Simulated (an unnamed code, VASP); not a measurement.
# Two plane-wave programs on VInC4N4

```
CELL_PARAMETERS angstrom
6.06676 0.00000 0.00000
0.00000 6.06676 0.00000
0.00000 0.00000 6.06676
ATOMIC_POSITIONS crystal
V 0.00000 0.00000 0.00000
In 0.50000 0.50000 0.50000
C 0.18928 0.18928 0.18928
C 0.18928 0.81072 0.81072
C 0.81072 0.18928 0.81072
C 0.81072 0.81072 0.18928
N 0.30221 0.30221 0.30221
N 0.30221 0.69779 0.69779
N 0.69779 0.30221 0.69779
N 0.69779 0.69779 0.30221
```

Alike in both runs: functional PBE; k mesh 6 × 6 × 6; occupations gaussian, width 0.01 eV; no spin polarisation.

The unnamed code relaxed the structure, and its values are those at the end. VASP's run is a single point on that final structure, the one shown.

```csv
,VASP,unnamed code
version,VASP 6.6.1,unnamed code
potentials or method,"VASP PAW PBE potentials, release 64 (V_sv, In_d, C, N)","scalar-relativistic, plane waves, PAW"
plane-wave cutoff (eV),520,420
valence electrons in the cell,62,62
```

The unnamed code gave:

| Quantity | Value |
| --- | --- |
| gap on the k mesh at the Fermi level (eV) | 0.27 |
| least direct gap on the mesh (eV) | 0.38 |
| pressure (GPa) | 0.0 |
| rms of the force components (eV/Å) | 0.004 |

**Question.** Which values does VASP return?

**Answer.** gap on the k mesh at the Fermi level (eV): 0.28; least direct gap on the mesh (eV): 0.38; pressure (GPa): 0.3; rms of the force components (eV/Å): 0.143.

One of these differences is far larger than is usual between the two programs; its cause wasn't traced.

Noted on VASP's run: the standard files for N, O and F lose accuracy on very short bonds.

Cost of the runs:

|  | unnamed code | VASP |
| --- | --- | --- |
| wall time | 56 s | not given |
| run on | 1 thread | 1 core |
| processor | Arm Neoverse V2 | AMD EPYC 9R45 (Zen 5) |
| launch command | `dft run input.yaml --threads 1 --pin off --max-ram 2560MiB --backend cpu --events-out ev --progress --plain --runs-dir out` | `mpirun -np 1 vasp_std > vasp.out` |

Each run was timed once on a shared host, so it is rough. The unnamed code's time covers its whole relaxation, of 3 steps. The unnamed code was a development build. These times show the scale of the cost.
